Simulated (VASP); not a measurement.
# LiRuSe2 (P-6m2) in VASP: a series of runs

LiRuSe2 is run at these levels: PBE; tasks: single point, relaxation of cell and atoms.

Program: VASP 6.6.1. These are calculated values, not measurements. Logs are shortened: lines on timing, memory, paths and dates and some standing lists are left out, and cuts for length are marked.

**1. The cell of the first run**

It takes space group P-6m2 (No. 187, hexagonal). Conventional cell: a = 3.248 Å, b = 3.248 Å, c = 5.829 Å, α = 90.00°, β = 90.00°, γ = 120.00°. Li (site symmetry -6m2) has 6 Se at 2.32 Å within 3.1 Å. Ru (site symmetry -6m2) has 6 Se at 2.43 Å and 6 Ru at 3.25 Å within 3.3 Å. Within 3.1 Å of Se (site symmetry 3m) lie 3 Li at 2.32 Å and 3 Ru at 2.43 Å and 2 Se at 2.74 to 3.08 Å.

**2. Single point, PBE, collinear spin, ferromagnetic start**

INCAR

```
SYSTEM = LiRuSe2
PREC = Accurate
ENCUT = 750
EDIFF = 1E-6
ISMEAR = 0
SIGMA = 0.1
LREAL = .FALSE.
LASPH = .TRUE.
NELM = 200
ALGO = Normal
ISIF = 2
LWAVE = .FALSE.
LCHARG = .FALSE.
ISPIN = 2
MAGMOM = 0 1 0 0
LORBIT = 11
LMAXMIX = 4
GGA = PE
NBANDS = 26
GGA_COMPAT = .FALSE.
```

KPOINTS

```
regular mesh
0
G
  6 6 4
  0 0 0
```

POSCAR

```
LiRuSe2
1.0
    3.2484872900      0.0000000000      0.0000000000
   -1.6242436400      2.8132725200      0.0000000000
    0.0000000000      0.0000000000      5.8287937600
Li Ru Se
1 1 2
Direct
    0.3333333300      0.6666666700      0.5000000000
    0.0000000000      0.0000000000      0.0000000000
    0.6666666700      0.3333333300      0.2645520800
    0.6666666700      0.3333333300      0.7354479200
```

Potentials or basis: VASP PAW PBE potentials, release 64 (Li_sv, Ru_pv, Se).

Launch:

```console
> cat potpaw_PBE.64/Li_sv/POTCAR potpaw_PBE.64/Ru_pv/POTCAR potpaw_PBE.64/Se/POTCAR > POTCAR
> mpirun -np 1 vasp_std > vasp.out
```

OUTCAR:

```text
SYSTEM = LiRuSe2
   PREC = Accurate
   ENCUT = 750
   EDIFF = 1E-6
   ISMEAR = 0
   LREAL = .FALSE.
   LASPH = .TRUE.
   NELM = 200
   ISIF = 2
   ISPIN = 2
   LORBIT = 11
   GGA = PE

 ion  position               nearest neighbor table
   1  0.333  0.667  0.500-   3 2.32   4 2.32   3 2.32   4 2.32   3 2.32   4 2.32
   2  0.000  0.000  0.000-   3 2.43   4 2.43   3 2.43   4 2.43   3 2.43   4 2.43
   3  0.667  0.333  0.265-   1 2.32   1 2.32   1 2.32   2 2.43   2 2.43   2 2.43   4 2.74
   4  0.667  0.333  0.735-   1 2.32   1 2.32   1 2.32   2 2.43   2 2.43   2 2.43   3 2.74

  LATTYP: Found a hexagonal cell.
 ALAT       =     3.2484872900
 C/A-ratio  =     1.7943101634

  Lattice vectors:

 A1 = (   3.2484872900,   0.0000000000,   0.0000000000)
 A2 = (  -1.6242436400,   2.8132725200,   0.0000000000)
 A3 = (   0.0000000000,   0.0000000000,   5.8287937600)

Analysis of symmetry for initial positions (statically):
=====================================================================
 Subroutine PRICEL returns:
 Original cell was already a primitive cell.

 Routine SETGRP: Setting up the symmetry group for a
 hexagonal supercell.

 Subroutine GETGRP returns: Found 12 space group operations
 (whereof 12 operations were pure point group operations)
 out of a pool of 24 trial point group operations.

The static configuration has the point symmetry D_3h.

Analysis of symmetry for dynamics (positions and initial velocities):
=====================================================================
 Subroutine PRICEL returns:
 Original cell was already a primitive cell.

 Routine SETGRP: Setting up the symmetry group for a
 hexagonal supercell.

 Subroutine GETGRP returns: Found 12 space group operations
 (whereof 12 operations were pure point group operations)
 out of a pool of 24 trial point group operations.

The dynamic configuration has the point symmetry D_3h.

Analysis of structural, dynamic, and magnetic symmetry:
=====================================================================
 Subroutine PRICEL returns:
 Original cell was already a primitive cell.

 Routine SETGRP: Setting up the symmetry group for a
 hexagonal supercell.

 Subroutine GETGRP returns: Found 12 space group operations
 (whereof 12 operations were pure point group operations)
 out of a pool of 24 trial point group operations.

The overall configuration has the point symmetry D_3h.

 Subroutine INISYM returns: Found 12 space group operations
 (whereof 12 operations are pure point group operations),
 and found     1 'primitive' translations

----------------------------------------------------------------------------------------

                                     Primitive cell

  volume of cell :      53.2686

  direct lattice vectors                    reciprocal lattice vectors
     3.248487290  0.000000000  0.000000000     0.307835590  0.177728960  0.000000000
    -1.624243640  2.813272520  0.000000000     0.000000000  0.355457921  0.000000000
     0.000000000  0.000000000  5.828793760     0.000000000  0.000000000  0.171562083

  length of vectors
     3.248487290  3.248487290  5.828793760     0.355457921  0.355457921  0.171562083

  position of ions in fractional coordinates (direct lattice)
     0.333333330  0.666666670  0.500000000
     0.000000000  0.000000000  0.000000000
     0.666666670  0.333333330  0.264552080
     0.666666670  0.333333330  0.735447920

  ion indices of the primitive-cell ions
   primitive index   ion index
                 1           1
                 2           2
                 3           3
                 4           4

----------------------------------------------------------------------------------------

 KPOINTS: regular mesh

Automatic generation of k-mesh.
 Grid dimensions read from file:
 generate k-points for:    6    6    4

 Generating k-lattice:

  Cartesian coordinates                     Fractional coordinates (reciprocal lattice)
     0.051305932  0.029621493  0.000000000     0.166666667  0.000000000  0.000000000
     0.000000000  0.059242987  0.000000000     0.000000000  0.166666667  0.000000000
     0.000000000  0.000000000  0.042890521     0.000000000  0.000000000  0.250000000

  Length of vectors
     0.059242987  0.059242987  0.042890521

  Shift w.r.t. Gamma in fractional coordinates (k-lattice)
     0.000000000  0.000000000  0.000000000

 Subroutine IBZKPT returns following result:
 ===========================================

 Found     21 irreducible k-points:

 Following reciprocal coordinates:
            Coordinates               Weight
  0.000000  0.000000  0.000000      1.000000
  0.166667  0.000000  0.000000      6.000000
  0.333333  0.000000  0.000000      6.000000
  0.500000  0.000000  0.000000      3.000000
  0.166667  0.166667  0.000000      6.000000
  0.333333  0.166667  0.000000     12.000000
[... 13 lines left out ...]
  0.333333  0.166667  0.500000     12.000000
  0.333333  0.333333  0.500000      2.000000
   k-points           NKPTS =     21   k-points in BZ     NKDIM =     21   number of bands    NBANDS=     26
   number of dos      NEDOS =    301   number of ions     NIONS =      4
   total plane-waves  NPLWV =  48600
   dimension x,y,z NGX =    30 NGY =   30 NGZ =   54
   dimension x,y,z NGXF=    60 NGYF=   60 NGZF=  108
   ions per type =               1   1   2
   NGX,Y,Z   is equivalent  to a cutoff of  15.35, 15.35, 15.40 a.u.
   NGXF,Y,Z  is equivalent  to a cutoff of  30.71, 30.71, 30.80 a.u.
 SYSTEM =  LiRuSe2
   PREC   = accura    normal or accurate (medium, high low for compatibility)
   ISTART =      0    job   : 0-new  1-cont  2-samecut
   ICHARG =      2    charge: 1-file 2-atom 10-const
   ISPIN  =      2    spin polarized calculation?
   LNONCOLLINEAR =      F non collinear calculations
   LSORBIT =      F    spin-orbit coupling
   LASPH  =      T    aspherical Exc in radial PAW
   ENCUT  =  750.0 eV  55.12 Ry    7.42 a.u.   7.25  7.25 13.02*2*pi/ulx,y,z
   NELM   =    200;   NELMIN=  2; NELMDL= -5     # of ELM steps
   EDIFF  = 0.1E-05   stopping-criterion for ELM
   LREAL  =      F    real-space projection
   EDIFFG = 0.1E-04   stopping-criterion for IOM
   NSW    =      0    number of steps for IOM
   IBRION =     -1    ionic relax: 0-MD 1-quasi-New 2-CG
   NFREE  =      0    steps in history (QN), initial steepest desc. (CG)
   ISIF   =      2    stress and relaxation
   ISYM   =      2    0-nonsym 1-usesym 2-fastsym
   POTIM  = 0.5000    time-step for ionic-motion
   TEBEG  =    0.0;   TEEND  =   0.0 temperature during run
   PSTRESS=    0.0 pullay stress
   NELECT =      29.0000    total number of electrons
   NUPDOWN=      -1.0000    fix difference up-down
   EMIN   =  10.00;   EMAX   =-10.00  energy-range for DOS
   EFERMI =   0.00;   METHOD = LEGACY
   ISMEAR =     0;   SIGMA  =   0.10  broadening in eV -4-tet -1-fermi 0-gaus
   EFERMI_NEDOS =   21; number of points for ismear=-14 and -15
   IALGO  =     38    algorithm
   IMIX   =      4    mixing-type and parameters
     AMIX     =   0.40;   BMIX     =  1.00
     AMIX_MAG =   1.60;   BMIX_MAG =  1.00
  volume/ion in A,a.u.               =      13.32        89.87
  Fermi-wavevector in a.u.,A,eV,Ry     =   1.336750  2.526092 24.312267  1.786901
  Thomas-Fermi vector in A             =   2.465353
   LORBIT       =     11    0 simple, 1 ext, 2 COOP (PROOUT), +10 PAW based schemes
   GGA     = PE    functional components
   LHFCALC =     F    Hartree Fock is set to
   AEXX    =    0.0000 exact exchange contribution
   IVDW    =     0    specifies the selected vdW correction
   LEPSILON=     F    determine dielectric tensor
   LRPA    =     F    only Hartree local field effects (RPA)
 spin polarized calculation
 Gauss-broadening in eV      SIGMA  =   0.10
  energy-cutoff  :      750.00
  volume of cell :       53.27
 maximum number of plane-waves:      2522
 NGX is ok and might be reduce to    30

 number of electron      29.0000005 magnetization       0.0010215

 Free energy of the ion-electron system (eV)
  ---------------------------------------------------
  ext. energy  EPLUGINS =         0.00000000
  ---------------------------------------------------
  free energy    TOTEN  =       -16.93493467 eV

  energy without entropy =      -16.91383315  energy(sigma->0) =      -16.92438391

 E-fermi :   9.7021     XC(G=0): -11.8746

 val. band max:        9.6874215717   @ k =   0.1667   0.0000   0.0000
 cond. band min:       9.7123711929   @ k =   0.3333   0.1667   0.2500
 fundamental gap:      0.0249496212
 Fermi energy:         9.7021174234

 spin component 1

 k-point     1 :       0.0000    0.0000    0.0000
  band No.  band energies     occupation
      1     -37.1181      1.00000
      2     -33.4661      1.00000
      3     -33.1542      1.00000
      4     -33.1542      1.00000
      5      -7.2500      1.00000
      6      -5.1488      1.00000
[... 18 lines left out ...]
     25      21.5886      0.00000
     26      21.5886      0.00000
[... 556 lines left out ...]
      3     -33.2608      1.00000
      4     -33.2421      1.00000
      5      -5.0057      1.00000
      6      -4.1772      1.00000
[... 18 lines left out ...]
     25      21.2517      0.00000
     26      22.1470      0.00000
 Fermi energy:         9.7021174234

 spin component 2

 k-point     1 :       0.0000    0.0000    0.0000
  band No.  band energies     occupation
      1     -37.1181      1.00000
      2     -33.4657      1.00000
      3     -33.1535      1.00000
      4     -33.1535      1.00000
      5      -7.2499      1.00000
      6      -5.1487      1.00000
[... 18 lines left out ...]
     25      21.5888      0.00000
     26      21.9652      0.00000
[... 557 lines left out ...]
      4     -33.2414      1.00000
      5      -5.0057      1.00000
      6      -4.1771      1.00000
[... 18 lines left out ...]
     25      21.2518      0.00000
     26      22.1471      0.00000

------------------------ aborting loop because EDIFF is reached ----------------------------------------

  FORCE on cell =-STRESS in cart. coord.  units (eV):
  Direction    XX          YY          ZZ          XY          YZ          ZX
  --------------------------------------------------------------------------------------
  -------------------------------------------------------------------------------------
  Total       12.9570395     12.9570395     17.0242076      0.0000000      0.0000000      0.0000000
  in kB      389.7128267    389.7128275    512.0422822      0.0000007      0.0000000      0.0000000
  external PRESSURE =     430.4893122 kB  Pullay stress =       0.0000000 kB

 VOLUME and BASIS-vectors are now :
 -----------------------------------------------------------------------------
  energy-cutoff  :      750.00
  volume of cell :       53.27
      direct lattice vectors                 reciprocal lattice vectors
     3.248487290  0.000000000  0.000000000     0.307835590  0.177728960  0.000000000
    -1.624243640  2.813272520  0.000000000     0.000000000  0.355457921  0.000000000
     0.000000000  0.000000000  5.828793760     0.000000000  0.000000000  0.171562083

 POSITION                                       TOTAL-FORCE (eV/Angst)
 -----------------------------------------------------------------------------------
     -0.00000      1.87552      2.91440         0.000000      0.000000      0.000000
      0.00000      0.00000      0.00000        -0.000000      0.000000      0.000000
      1.62424      0.93776      1.54202         0.000000     -0.000000     -0.901660
      1.62424      0.93776      4.28677        -0.000000     -0.000000      0.901660
 -----------------------------------------------------------------------------------
    total drift:                               -0.000001      0.000001     -0.000000

  FREE ENERGIE OF THE ION-ELECTRON SYSTEM (eV)
  ---------------------------------------------------
  free  energy   TOTEN  =       -16.9349346699 eV

  energy  without entropy=      -16.9138331461  energy(sigma->0) =      -16.92438391

 total charge

# of ion       s       p       d       tot
------------------------------------------
    1        2.055   0.109   0.000   2.164
    2        0.316   6.261   6.283  12.860
    3        1.486   2.434   0.108   4.028
    4        1.486   2.434   0.108   4.028
--------------------------------------------------
tot          5.342  11.239   6.500  23.080

 magnetization (x)

# of ion       s       p       d       tot
------------------------------------------
    1        0.000   0.000   0.000   0.000
    2        0.000   0.000   0.001   0.001
    3        0.000   0.000   0.000   0.000
    4        0.000   0.000   0.000   0.000
--------------------------------------------------
tot          0.000   0.000   0.001   0.001
```

Wall time 89 s (1 thread of Intel Xeon 6975P-C (Granite Rapids), shared host); peak memory 0.29 GiB.

Results:

```
Free energy                                           : -16.9349 eV
Pressure                                              : 43.0 GPa
Largest force                                         : 0.902 eV/Å
Net moment                                            : 0.00 μB per cell
Valence electrons inside the program's atomic spheres : Li 2.16; Ru 12.86; Se 4.03
```

Forces in eV/Å, atoms in the order of the input:
```
Li   0.000  0.000  0.000
Ru   0.000  0.000  0.000
Se   0.000  0.000 -0.902
Se   0.000  0.000  0.902
```

Stress tensor (GPa, compression positive):
```
38.97  0.00  0.00
 0.00 38.97  0.00
 0.00  0.00 51.20
```

Caveat: the k points lie up to 0.37 Å⁻¹ apart.

[end of part 1 of 2]
